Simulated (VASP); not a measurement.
A run of VASP 6.6.1 is set up as follows.

The input INCAR:

```
SYSTEM = CmAs
ALGO = Normal
EDIFF = 1E-6
ENCUT = 520
GGA = PE
ISIF = 2
ISMEAR = -1
ISPIN = 2
LASPH = .TRUE.
LCHARG = .FALSE.
LMAXMIX = 6
LORBIT = 11
LREAL = .FALSE.
LWAVE = .FALSE.
MAGMOM = 6.98 7.02 -0.04 -0.05
NBANDS = 35
NELM = 150
PREC = Accurate
SIGMA = 0.1
```

The input KPOINTS:

```
Automatic mesh
0
Gamma
  4 4 3
  0.5 0 0.5
```

File POSCAR:

```
CmAs
1.0
   -2.9007650000     -0.0064360000      2.9343060000
    2.9108890000     -0.0196280000      2.9444300000
   -0.0131920000      6.0028100000     -0.0260640000
Cm As
2 2
Direct
    0.0272120000      0.0155140000      0.5083980000
    0.5223050000      0.5618420000      0.0268670000
    0.0104480000      0.9112090000      0.0003890000
    0.5480640000      0.3724870000      0.4829440000
```

Potentials or basis: VASP PAW PBE potentials, release 64 (Cm, As).

Run with:

```bash
$ cat potpaw_PBE.64/Cm/POTCAR potpaw_PBE.64/As/POTCAR > POTCAR
$ mpirun -np 1 vasp_std > vasp.out
```

What does it give for the site moments?

Cm +6.72, +6.73; As -0.06 μB.

Estimate the band gap on the k mesh.

0.83 eV (least direct gap 0.84 eV).

What does it give for the largest force?

4.210 eV/Å.

Estimate the net moment.

14.00 μB per cell.

Stress tensor (GPa, compression positive):
```
21.82 -1.97 -7.27
-1.97 -0.75 -1.48
-7.27 -1.48 16.59
```

Caveat: the magnetic or orbital state may not be the lowest; the stress differs along the axes, from -1 to 22 GPa; spin-orbit coupling is left out, which moves the levels of the heavy elements; a shifted mesh leaves out Γ, where band edges can lie; forces of over 1 eV/Å act on the atoms, so gaps and moduli don't describe the material at rest. A k mesh can miss the band edges.

Time and hardware: the PBE single point behind this (4 atoms in its input) took 8.4 min of wall time on one MPI rank of Intel Xeon Platinum 8259CL (Skylake/Cascade Lake). The host was shared, so the time is rough.
